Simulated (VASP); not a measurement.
Wanted: the native input for a VASP 6.6.1 run.

* Task: single point
* Functional: PBE
* Potentials or basis: VASP PAW PBE potentials, release 64 (Li_sv, Sc_sv)
* Cutoff: 520 eV
* k mesh: 10 × 10 × 16
* Occupations: gaussian, width 0.1 eV
* Spin: no spin polarisation
* Dipole correction: no
* Further INCAR settings: ALGO = Fast; EDIFF = 1e-06; NBANDS = 18

The structure of Li3Sc lies in POSCAR:

```
Li3Sc
1.0
    5.3951841699      0.0000000000      0.0000000000
    0.0000000000      5.3951841699      0.0000000000
    0.0000000000      0.0000000000      2.9626502842
Li Sc
3 1
Direct
    0.5000000000      0.0000000000      0.5000000000
    0.0000000000      0.5000000000      0.5000000000
    0.5000000000      0.5000000000      0.5000000000
    0.0000000000      0.0000000000      0.0000000000
```

The cell was generated, and may not be a known phase.

The input as run:

INCAR

```
  ALGO = Fast
  EDIFF = 1E-6
  ENCUT = 520
  GGA = PE
  ISIF = 2
  ISMEAR = 0
  LASPH = T
  LCHARG = T
  LELF = T
  LREAL = F
  LVHAR = T
  LWAVE = F
  NBANDS = 18
  NELM = 60
  PREC = Accurate
  SIGMA = 0.1
```

KPOINTS

```
k-points
0
Gamma
  10 10 16
```

Potentials or basis: VASP PAW PBE potentials, release 64 (Li_sv, Sc_sv).

Run with:

```sh
$ cat potpaw_PBE.64/Li_sv/POTCAR potpaw_PBE.64/Sc_sv/POTCAR > POTCAR
$ mpirun -np 1 vasp_std > vasp.out
```

It gave:

The band gap on the k mesh is zero (bands 10 and 11 overlap by 2.25 eV).

It took 4.8 min on 1 thread of Intel(R) Xeon(R) 6975P-C (Granite Rapids), on a shared host, peak memory 0.39 GiB.
